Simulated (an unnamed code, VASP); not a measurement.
## One calculation of BN, two programs

INCAR

```
SYSTEM = BN
ALGO     = Normal         ! electronic algorithm
EDIFF    = 1E-6           ! SCF threshold, eV
ENCUT    = 520            ! plane-wave cutoff, eV
GGA      = PE             ! functional
ISIF     = 2              ! what is computed and relaxed
ISMEAR   = 0              ! smearing method
IVDW     = 12             ! dispersion correction
LASPH    = .True.         ! aspherical terms in the spheres
LCHARG   = .False.        ! write CHGCAR
LREAL    = .False.        ! projectors in reciprocal space
LWAVE    = .False.        ! write WAVECAR
NBANDS   = 26             ! bands
NELM     = 100            ! most SCF steps
PREC     = Accurate       ! precision mode
SIGMA    = 0.05           ! smearing width, eV
```

KPOINTS

```
k-points
0
Gamma
  10 10 2
  0 0 0
```

Contents of POSCAR:

```
BN
1.0
   -2.5064381127      0.0000000000      0.0000000000
   -1.2532190563     -2.1706390786      0.0000000000
   -0.2506438113      0.0000000000     13.2336949040
B N
4 4
Direct
    0.2458333333      0.3333333333      0.8750000000
    0.2958333333      0.3333333333      0.3750000000
    0.6541666667      0.6666666667      0.1250000000
    0.6041666667      0.6666666667      0.6250000000
    0.3208333333      0.3333333333      0.1250000000
    0.2708333333      0.3333333333      0.6250000000
    0.5791666667      0.6666666667      0.8750000000
    0.6291666667      0.6666666667      0.3750000000
```

Input for the unnamed code:

```yaml
crystal:
  lattice:
    - [-2.5064381127, 0.0, 0.0]
    - [-1.2532190563, -2.1706390786, 0.0]
    - [-0.2506438113, 0.0, 13.233694904]
  atoms:
    - { symbol: B, position: [0.2458333333, 0.3333333333, 0.875] }
    - { symbol: B, position: [0.2958333333, 0.3333333333, 0.375] }
    - { symbol: B, position: [0.6541666667, 0.6666666667, 0.125] }
    - { symbol: B, position: [0.6041666667, 0.6666666667, 0.625] }
    - { symbol: "N", position: [0.3208333333, 0.3333333333, 0.125] }
    - { symbol: "N", position: [0.2708333333, 0.3333333333, 0.625] }
    - { symbol: "N", position: [0.5791666667, 0.6666666667, 0.875] }
    - { symbol: "N", position: [0.6291666667, 0.6666666667, 0.375] }
basis:
  ecutwfc: 420
kpoints:
  mp_grid: { grid: [10, 10, 2] }
hamiltonian:
  xc: pbe
  dispersion: d3bj
scf:
  occupations: { method: gaussian, width: 0.05 }
output:
  forces: true
  stress: true
  eigenvalues: true
```

Alike in both runs: task single point; functional PBE; dispersion D3(BJ); k mesh 10 × 10 × 2; occupations gaussian, width 0.05 eV; no spin polarisation.

|  | VASP | unnamed code |
| --- | --- | --- |
| version | VASP 6.6.1 | unnamed code |
| potentials or method | VASP PAW PBE potentials, release 64 (B, N) | scalar-relativistic, plane waves, PAW |
| plane-wave cutoff (eV) | 520 | 420 |
| valence electrons in the cell | 32 | 32 |

```csv
,VASP,unnamed code,unnamed code less VASP
gap on the k mesh at the Fermi level (eV),4.10,4.11,+0.007
least direct gap on the mesh (eV),4.51,4.52,+0.004
pressure (GPa),0.1,0.0,-0.08
"traceless stress, the component that is largest in VASP (GPa)",-0.18,0.02,+0.200
rms of the force components (eV/Å),0.003,0.003,0.0000
```

Atom by atom the forces differ by 0.000 eV/Å (rms over components).

Run times:

|  | unnamed code | VASP |
| --- | --- | --- |
| wall time | 4.4 s | not given |
| run on | 2 threads | 1 core |
| processor | Arm Neoverse V1 | Intel Xeon 6975P-C (Granite Rapids) |
| launch command | `dft run input.yaml --threads 2 --pin off --max-ram 5120MiB --backend cpu --events-out ev --progress --plain --runs-dir out` | `mpirun -np 1 vasp_std > vasp.out` |

Each time is that of a single run on a host shared with other jobs, which can slow it. A run may also have computed things that aren't shown. The unnamed code was a development build.
